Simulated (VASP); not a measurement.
# LiTaF6 (R-3) in VASP: single point with LDA

Aim: the single point of LiTaF6 with LDA.

Everything below comes from runs of VASP 6.6.1. Logs are shortened: lines on timing, memory, paths and dates and some standing lists are left out, and cuts for length are marked.

### 1 The cell of the first run

Symmetry: R-3, No. 148, trigonal system. The conventional cell has a = 5.169 Å, b = 5.169 Å, c = 13.578 Å, α = 90.00°, β = 90.00°, γ = 120.00°. Li (site symmetry -3) has 6 F at 1.99 Å within 2.6 Å. Ta (site symmetry -3) has 6 F at 1.91 Å within 2.5 Å. F (site symmetry 1) has 1 Ta at 1.91 Å and 1 Li at 1.99 Å within 2.5 Å.

### 2 Single point, LDA

File INCAR:

```
SYSTEM = LiTaF6
PREC = Accurate
ENCUT = 750
EDIFF = 1E-6
ISMEAR = 0
SIGMA = 0.01
LREAL = .FALSE.
LASPH = .TRUE.
NELM = 120
ALGO = Normal
ISIF = 2
LWAVE = .FALSE.
LCHARG = .FALSE.
NBANDS = 38
GGA_COMPAT = .FALSE.
```

File KPOINTS:

```
regular mesh
0
G
  4 4 4
  0 0 0
```

File POSCAR:

```
LiTaF6
1.0
    2.5846680000      1.4922590000      4.5260010000
   -2.5846680000      1.4922590000      4.5260010000
    0.0000000000     -2.9845180000      4.5260010000
Li Ta F
1 1 6
Direct
    0.5000000000      0.5000000000      0.5000000000
    0.0000000000      0.0000000000      0.0000000000
    0.6496710000      0.2453910000      0.8609740000
    0.2453910000      0.8609740000      0.6496710000
    0.8609740000      0.6496710000      0.2453910000
    0.3503290000      0.7546090000      0.1390260000
    0.7546090000      0.1390260000      0.3503290000
    0.1390260000      0.3503290000      0.7546090000
```

Potentials or basis: VASP PAW LDA potentials, release 64 (Li_sv, Ta_pv, F).

Started as:

```bash
> cat potpaw_LDA.64/Li_sv/POTCAR potpaw_LDA.64/Ta_pv/POTCAR potpaw_LDA.64/F/POTCAR > POTCAR
> mpirun -np 1 vasp_std > vasp.out
```

OUTCAR:

```text
SYSTEM = LiTaF6
   PREC = Accurate
   ENCUT = 750
   EDIFF = 1E-6
   ISMEAR = 0
   LREAL = .FALSE.
   LASPH = .TRUE.
   NELM = 120
   ISIF = 2

 ion  position               nearest neighbor table
   1  0.500  0.500  0.500-   4 1.99   7 1.99   6 1.99   3 1.99   5 1.99   8 1.99
   2  0.000  0.000  0.000-   3 1.91   6 1.91   4 1.91   7 1.91   5 1.91   8 1.91
   3  0.650  0.245  0.861-   2 1.91   1 1.99
   4  0.245  0.861  0.650-   2 1.91   1 1.99
   5  0.861  0.650  0.245-   2 1.91   1 1.99
   6  0.350  0.755  0.139-   2 1.91   1 1.99
   7  0.755  0.139  0.350-   2 1.91   1 1.99
   8  0.139  0.350  0.755-   2 1.91   1 1.99

  LATTYP: Found a trigonal (rhomboedric) cell.
 ALAT       =     5.4214417497
 COS(alpha) =     0.5454203157

  Lattice vectors:

 A1 = (   2.5846680000,   1.4922590000,   4.5260010000)
 A2 = (  -2.5846680000,   1.4922590000,   4.5260010000)
 A3 = (   0.0000000000,  -2.9845180000,   4.5260010000)

Analysis of symmetry for initial positions (statically):
=====================================================================
 Subroutine PRICEL returns:
 Original cell was already a primitive cell.

 Routine SETGRP: Setting up the symmetry group for a
 trigonal (rhombohedral) supercell.

 Subroutine GETGRP returns: Found  6 space group operations
 (whereof  6 operations were pure point group operations)
 out of a pool of 12 trial point group operations.

The static configuration has the point symmetry S_6 .

Analysis of symmetry for dynamics (positions and initial velocities):
=====================================================================
 Subroutine PRICEL returns:
 Original cell was already a primitive cell.

 Routine SETGRP: Setting up the symmetry group for a
 trigonal (rhombohedral) supercell.

 Subroutine GETGRP returns: Found  6 space group operations
 (whereof  6 operations were pure point group operations)
 out of a pool of 12 trial point group operations.

The dynamic configuration has the point symmetry S_6 .

 Subroutine INISYM returns: Found  6 space group operations
 (whereof  6 operations are pure point group operations),
 and found     1 'primitive' translations

----------------------------------------------------------------------------------------

                                     Primitive cell

  volume of cell :     104.7406

  direct lattice vectors                    reciprocal lattice vectors
     2.584668000  1.492259000  4.526001000     0.193448443  0.111687493  0.073648533
    -2.584668000  1.492259000  4.526001000    -0.193448443  0.111687493  0.073648533
     0.000000000 -2.984518000  4.526001000     0.000000000 -0.223374986  0.073648533

  length of vectors
     5.421441750  5.421441750  5.421441943     0.235203109  0.235203109  0.235203084

  position of ions in fractional coordinates (direct lattice)
     0.500000000  0.500000000  0.500000000
     0.000000000  0.000000000  0.000000000
     0.649671000  0.245391000  0.860974000
     0.245391000  0.860974000  0.649671000
     0.860974000  0.649671000  0.245391000
     0.350329000  0.754609000  0.139026000
     0.754609000  0.139026000  0.350329000
     0.139026000  0.350329000  0.754609000

  ion indices of the primitive-cell ions
   primitive index   ion index
                 1           1
                 2           2
                 3           3
                 4           4
                 5           5
                 6           6
                 7           7
                 8           8

----------------------------------------------------------------------------------------

 KPOINTS: regular mesh

Automatic generation of k-mesh.
 Grid dimensions read from file:
 generate k-points for:    4    4    4

 Generating k-lattice:

  Cartesian coordinates                     Fractional coordinates (reciprocal lattice)
     0.048362111  0.027921873  0.018412133     0.250000000  0.000000000  0.000000000
    -0.048362111  0.027921873  0.018412133     0.000000000  0.250000000  0.000000000
     0.000000000 -0.055843747  0.018412133     0.000000000  0.000000000  0.250000000

  Length of vectors
     0.058800777  0.058800777  0.058800771

  Shift w.r.t. Gamma in fractional coordinates (k-lattice)
     0.000000000  0.000000000  0.000000000

 Subroutine IBZKPT returns following result:
 ===========================================

 Found     14 irreducible k-points:

 Following reciprocal coordinates:
            Coordinates               Weight
  0.000000  0.000000  0.000000      1.000000
  0.250000 -0.000000  0.000000      6.000000
  0.500000 -0.000000  0.000000      3.000000
  0.250000  0.250000  0.000000      6.000000
  0.500000  0.250000  0.000000      6.000000
  0.500000 -0.000000 -0.250000      6.000000
 -0.250000  0.250000  0.000000      6.000000
  0.500000  0.500000  0.000000      3.000000
  0.250000  0.250000  0.250000      2.000000
  0.500000  0.250000  0.250000      6.000000
 -0.250000  0.250000  0.250000      6.000000
  0.500000  0.500000  0.250000      6.000000
 -0.250000  0.500000  0.250000      6.000000
  0.500000  0.500000  0.500000      1.000000
   k-points           NKPTS =     14   k-points in BZ     NKDIM =     14   number of bands    NBANDS=     38
   number of dos      NEDOS =    301   number of ions     NIONS =      8
   total plane-waves  NPLWV = 110592
   dimension x,y,z NGX =    48 NGY =   48 NGZ =   48
   dimension x,y,z NGXF=    96 NGYF=   96 NGZF=   96
   ions per type =               1   1   6
   NGX,Y,Z   is equivalent  to a cutoff of  14.72, 14.72, 14.72 a.u.
   NGXF,Y,Z  is equivalent  to a cutoff of  29.44, 29.44, 29.44 a.u.
 SYSTEM =  LiTaF6
   PREC   = accura    normal or accurate (medium, high low for compatibility)
   ISTART =      0    job   : 0-new  1-cont  2-samecut
   ICHARG =      2    charge: 1-file 2-atom 10-const
   ISPIN  =      1    spin polarized calculation?
   LNONCOLLINEAR =      F non collinear calculations
   LSORBIT =      F    spin-orbit coupling
   LASPH  =      T    aspherical Exc in radial PAW
   ENCUT  =  750.0 eV  55.12 Ry    7.42 a.u.  12.11 12.11 12.11*2*pi/ulx,y,z
   NELM   =    120;   NELMIN=  2; NELMDL= -5     # of ELM steps
   EDIFF  = 0.1E-05   stopping-criterion for ELM
   LREAL  =      F    real-space projection
[... 7 lines left out ...]
   TEBEG  =    0.0;   TEEND  =   0.0 temperature during run
   PSTRESS=    0.0 pullay stress
   NELECT =      56.0000    total number of electrons
   NUPDOWN=      -1.0000    fix difference up-down
   EMIN   =  10.00;   EMAX   =-10.00  energy-range for DOS
   EFERMI =   0.00;   METHOD = LEGACY
   ISMEAR =     0;   SIGMA  =   0.01  broadening in eV -4-tet -1-fermi 0-gaus
   EFERMI_NEDOS =   21; number of points for ismear=-14 and -15
   IALGO  =     38    algorithm
   IMIX   =      4    mixing-type and parameters
     AMIX     =   0.40;   BMIX     =  1.00
     AMIX_MAG =   1.60;   BMIX_MAG =  1.00
  volume/ion in A,a.u.               =      13.09        88.35
  Fermi-wavevector in a.u.,A,eV,Ry     =   1.328717  2.510911 24.020941  1.765489
  Thomas-Fermi vector in A             =   2.457934
   LORBIT       =      0    0 simple, 1 ext, 2 COOP (PROOUT), +10 PAW based schemes
   GGA     = CA    functional components
   LHFCALC =     F    Hartree Fock is set to
   AEXX    =    0.0000 exact exchange contribution
   IVDW    =     0    specifies the selected vdW correction
   LEPSILON=     F    determine dielectric tensor
   LRPA    =     F    only Hartree local field effects (RPA)
 non-spin polarized calculation
 Gauss-broadening in eV      SIGMA  =   0.01
  energy-cutoff  :      750.00
  volume of cell :      104.74
 maximum number of plane-waves:      4911
   NGX = 25   NGY = 25   NGZ = 25

 number of electron      55.9999989 magnetization

 Free energy of the ion-electron system (eV)
  ---------------------------------------------------
  ext. energy  EPLUGINS =         0.00000000
  ---------------------------------------------------
  free energy    TOTEN  =       -54.67635772 eV

  energy without entropy =      -54.67635772  energy(sigma->0) =      -54.67635772

 E-fermi :  -3.6042     XC(G=0):  -9.6877

 val. band max:       -3.7480619023   @ k =   0.0000   0.0000   0.0000
 cond. band min:       2.5623475487   @ k =   0.5000  -0.0000   0.0000
 fundamental gap:      6.3104094510
 Fermi energy:        -3.6041990488

 k-point     1 :       0.0000    0.0000    0.0000
  band No.  band energies     occupation
      1     -42.7353      2.00000
      2     -36.4689      2.00000
      3     -36.4689      2.00000
      4     -36.4627      2.00000
      5     -23.7712      2.00000
      6     -23.3206      2.00000
[... 30 lines left out ...]
     37      11.0255      0.00000
     38      11.6615      0.00000

 k-point     2 :       0.2500   -0.0000    0.0000
  band No.  band energies     occupation
      1     -42.7353      2.00000
      2     -36.4701      2.00000
      3     -36.4691      2.00000
      4     -36.4626      2.00000
      5     -23.6817      2.00000
      6     -23.3614      2.00000
[... 30 lines left out ...]
     37      10.6906      0.00000
     38      11.1674      0.00000

 k-point     3 :       0.5000   -0.0000    0.0000
  band No.  band energies     occupation
      1     -42.7353      2.00000
      2     -36.4713      2.00000
      3     -36.4693      2.00000
      4     -36.4626      2.00000
      5     -23.5746      2.00000
      6     -23.3950      2.00000
[... 30 lines left out ...]
     37      11.1391      0.00000
[... 371 lines left out ...]
 k-point    13 :      -0.2500    0.5000    0.2500
  band No.  band energies     occupation
      1     -42.7353      2.00000
      2     -36.4707      2.00000
      3     -36.4701      2.00000
      4     -36.4632      2.00000
      5     -23.5112      2.00000
      6     -23.4409      2.00000
[... 30 lines left out ...]
     37       9.9781      0.00000
     38      10.4412      0.00000

 k-point    14 :       0.5000    0.5000    0.5000
  band No.  band energies     occupation
      1     -42.7353      2.00000
      2     -36.4690      2.00000
      3     -36.4690      2.00000
      4     -36.4643      2.00000
      5     -23.5989      2.00000
      6     -23.3706      2.00000
[... 30 lines left out ...]
     37      11.8212      0.00000
     38      11.8218      0.00000

------------------------ aborting loop because EDIFF is reached ----------------------------------------

  FORCE on cell =-STRESS in cart. coord.  units (eV):
  Direction    XX          YY          ZZ          XY          YZ          ZX
  --------------------------------------------------------------------------------------
  -------------------------------------------------------------------------------------
  Total       -2.3082891     -2.3082898     -2.3458432      0.0000000      0.0000000      0.0000000
  in kB      -35.3090406    -35.3090517    -35.8834908      0.0000004      0.0000000      0.0000000
  external PRESSURE =     -35.5005277 kB  Pullay stress =       0.0000000 kB

 VOLUME and BASIS-vectors are now :
 -----------------------------------------------------------------------------
  energy-cutoff  :      750.00
  volume of cell :      104.74
      direct lattice vectors                 reciprocal lattice vectors
     2.584668000  1.492259000  4.526001000     0.193448443  0.111687493  0.073648533
    -2.584668000  1.492259000  4.526001000    -0.193448443  0.111687493  0.073648533
     0.000000000 -2.984518000  4.526001000     0.000000000 -0.223374986  0.073648533

 POSITION                                       TOTAL-FORCE (eV/Angst)
 -----------------------------------------------------------------------------------
      0.00000      0.00000      6.78900        -0.000000     -0.000000      0.000000
      0.00000      0.00000      0.00000        -0.000000     -0.000000      0.000000
      1.04493     -1.23393      7.94782         0.214255      0.028378      0.130239
     -1.59108     -0.28797      7.94782        -0.082551     -0.199739      0.130239
      0.54615      1.52190      7.94782        -0.131703      0.171361      0.130239
     -1.04493      1.23393      5.63018        -0.214255     -0.028378     -0.130239
      1.59108      0.28797      5.63018         0.082551      0.199739     -0.130239
     -0.54615     -1.52190      5.63018         0.131703     -0.171361     -0.130239
 -----------------------------------------------------------------------------------
    total drift:                                0.000000      0.000000     -0.000000

  FREE ENERGIE OF THE ION-ELECTRON SYSTEM (eV)
  ---------------------------------------------------
  free  energy   TOTEN  =       -54.6763577195 eV

  energy  without entropy=      -54.6763577195  energy(sigma->0) =      -54.67635772
```

Run time: 1.8 min. Hardware: 1 thread of Intel Xeon 8481C, shared host; peak memory 0.3 GiB.

Results:

```yaml
Free_energy: -54.6764 eV
Pressure: -3.6 GPa
Largest_force: 0.252 eV/Å
Band_gap_on_the_k_mesh: 6.31 eV (least direct gap 6.38 eV)
```

Forces in eV/Å, atoms in the order of the input:
```
Li   0.000  0.000  0.000
Ta   0.000  0.000  0.000
F    0.214  0.028  0.130
F   -0.083 -0.200  0.130
F   -0.132  0.171  0.130
F   -0.214 -0.028 -0.130
F    0.083  0.200 -0.130
F    0.132 -0.171 -0.130
```

Caveat: the cell stands under tension; spin-orbit coupling is left out, which moves the levels of the heavy elements. A k mesh can miss the band edges.
